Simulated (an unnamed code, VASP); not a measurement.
**Two plane-wave programs on Ta5C**

```
Ta C
1.0
     0.00000    3.80818    3.80818
     3.80818    0.00000    3.80818
     3.80818    3.80818    0.00000
Ta C
5 1
Direct
  0.75000 0.75000 0.75000
  0.37667 0.37667 0.86998
  0.37667 0.86998 0.37667
  0.37667 0.37667 0.37667
  0.86998 0.37667 0.37667
  0.00000 0.00000 0.00000
```

Change from the starting cell: species swapped into the Be5Pd type (F-43m, No. 216).

Alike in both runs: functional PBE; k mesh 8 × 8 × 8; occupations gaussian, width 0.1 eV; no spin polarisation.

The unnamed code relaxed the structure, and its values are those at the end. VASP's run is a single point on that final structure, the one shown.

|  | VASP | unnamed code |
| --- | --- | --- |
| version | VASP 6.6.1 | unnamed code |
| potentials or method | VASP PAW PBE potentials, release 64 (Ta_pv, C) | scalar-relativistic, plane waves, PAW |
| plane-wave cutoff (eV) | 520 | 420 |
| valence electrons in the cell | 59 | 69 |

The unnamed code gave:

- gap on the k mesh at the Fermi level (eV): none
- pressure (GPa): 0.0
- rms of the force components (eV/Å): 0.001

Task: What did VASP give for the same quantities?

Result: gap on the k mesh at the Fermi level (eV): none; pressure (GPa): 0.1; rms of the force components (eV/Å): 0.004.

A gap of «none» marks a metal or a gap that the smearing closes. The functional is the same, so the differences come from potentials, cutoffs and numerics. VASP's potentials hold 59 valence electrons a cell and the unnamed code's 69, so a difference there can come from the potentials and not from the codes.

Spin-orbit coupling is off throughout.

Cost of the runs:

- unnamed code: 89 s of wall time on 1 thread of an Intel Xeon at 2.5 GHz (Skylake/Cascade Lake), started by `dft run input.yaml --threads 1 --pin off --max-ram 2560MiB --backend cpu --events-out ev --progress --plain --runs-dir out`.

Each time is that of a single run on a shared host, so it is rough. The unnamed code's time covers its whole relaxation, of 4 steps. The unnamed code was a development build. These times show the scale of the cost.
